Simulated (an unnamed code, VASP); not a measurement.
## One calculation of Sn4AsSe, two programs

```
Sn As Se
1.0
     4.23790    0.00000    0.00000
     0.00000    4.23790    0.00000
     0.00000    0.00000    9.01048
Sn As Se
4 1 1
Direct
  0.50000 0.50000 0.34478
  0.00000 0.00000 0.66126
  0.50000 0.50000 0.99029
  0.00000 0.00000 0.00362
  0.50000 0.50000 0.65610
  0.00000 0.00000 0.34396
```

Change from the starting cell: species swapped into the Ta4SeS type (P4mm, No. 99).

Alike in both runs: functional PBE; k mesh 4 × 4 × 2; occupations gaussian, width 0.2 eV; no spin polarisation.

The unnamed code relaxed the structure, and its values are those at the end. VASP's run is a single point on that final structure, the one shown.

|  | VASP | unnamed code |
| --- | --- | --- |
| version | VASP 6.6.1 | unnamed code |
| potentials or method | VASP PAW PBE potentials, release 64 (Sn_d, As, Se) | scalar-relativistic, plane waves, PAW |
| plane-wave cutoff (eV) | 520 | 420 |
| valence electrons in the cell | 67 | 87 |

The unnamed code gave:

| Item | Value |
| --- | --- |
| gap on the k mesh at the Fermi level (eV) | none |
| pressure (GPa) | 0.2 |
| rms of the force components (eV/Å) | 0.017 |

Q: Estimate VASP's values.

A: gap on the k mesh at the Fermi level (eV): none; pressure (GPa): 0.2; rms of the force components (eV/Å): 0.015.

A gap of «none» marks a metal or a gap that the smearing closes. VASP's potentials hold 67 valence electrons a cell and the unnamed code's 87, so a difference there can come from the potentials and not from the codes.

The k mesh is coarse, so the values compare programs but aren't converged.

Run times:

- unnamed code: 131 s of wall time on 1 thread of an Arm Neoverse V2, started by `dft run input.yaml --threads 1 --pin off --max-ram 2560MiB --backend cpu --events-out ev --progress --plain --runs-dir out`.

Each time is that of a single run on a shared host, so it is rough. The unnamed code's time covers its whole relaxation, of 14 steps. The unnamed code was a development build.
